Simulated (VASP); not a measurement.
Wanted: the native input for a VASP 6.6.1 run.

```yaml
Task: single point
Functional: PBE
Dispersion: D3(BJ)
Potentials_or_basis: VASP PAW PBE potentials, release 64 (Sn_d, O, H)
Cutoff: 520 eV
k_mesh: 7 × 7 × 1
Occupations: gaussian, width 0.05 eV
Spin: collinear spin
Starting_moments: "[0.0, 0.0, 0.0, 0.0, 1.0] μB"
Dipole_correction: yes
Further_INCAR_settings: ALGO = Normal; EDIFF = 1e-06; NBANDS = 32; NELMDL = -8
```

The structure of Sn2HO2 lies in POSCAR:

```
Sn2HO2
1.0
    3.8201629938      0.0000000000      0.0000000000
    0.0000000000      3.8201629938      0.0000000000
    0.0000000000      0.0000000000     19.3630415395
Sn O H
2 2 1
Direct
    0.7500000000      0.2500000000      0.2065791158
    0.2500000000      0.7500000000      0.3286178737
    0.2500000000      0.2500000000      0.2675984948
    0.7500000000      0.7500000000      0.2675984948
    0.7500000000      1.2500000000      0.4835522106
```

These files were run (other wordings do the same):

INCAR

```
ALGO = Normal
DIPOL = 0.5 0.5 0.311
EDIFF = 1E-6
ENCUT = 520
GGA = PE
GGA_COMPAT = False
IDIPOL = 3
ISIF = 2
ISMEAR = 0
ISPIN = 2
IVDW = 12
LASPH = True
LCHARG = False
LDIPOL = True
LORBIT = 11
LREAL = False
LWAVE = False
MAGMOM = 0 0 0 0 1
NBANDS = 32
NELM = 200
NELMDL = -8
PREC = Accurate
SIGMA = 0.05
```

KPOINTS

```
k-points
0
Gamma
  7 7 1
```

Potentials or basis: VASP PAW PBE potentials, release 64 (Sn_d, O, H).

The run is started by

```sh
$ cat potpaw_PBE.64/Sn_d/POTCAR potpaw_PBE.64/O/POTCAR potpaw_PBE.64/H/POTCAR > POTCAR
$ mpirun -np 1 vasp_std > vasp.out
```

Results of the run:

- Largest force: 0.143 eV/Å
- Band gap on the k mesh: 2.30 eV (least direct gap 2.32 eV)
- Net moment: 1.00 μB per cell
- Site moments: Sn +0.00, +0.01; O +0.01; H +0.38 μB
- Valence electrons inside the program's atomic spheres: Sn 12.10; O 5.01; H 0.38
- Dispersion energy per atom: -0.118 eV

Caveat: spin-orbit coupling is left out, which moves the levels of the heavy elements.

Run time: 7.9 min on 1 thread of Oxide Virtual Turin-like Processor, on a shared host, peak memory 0.44 GiB.
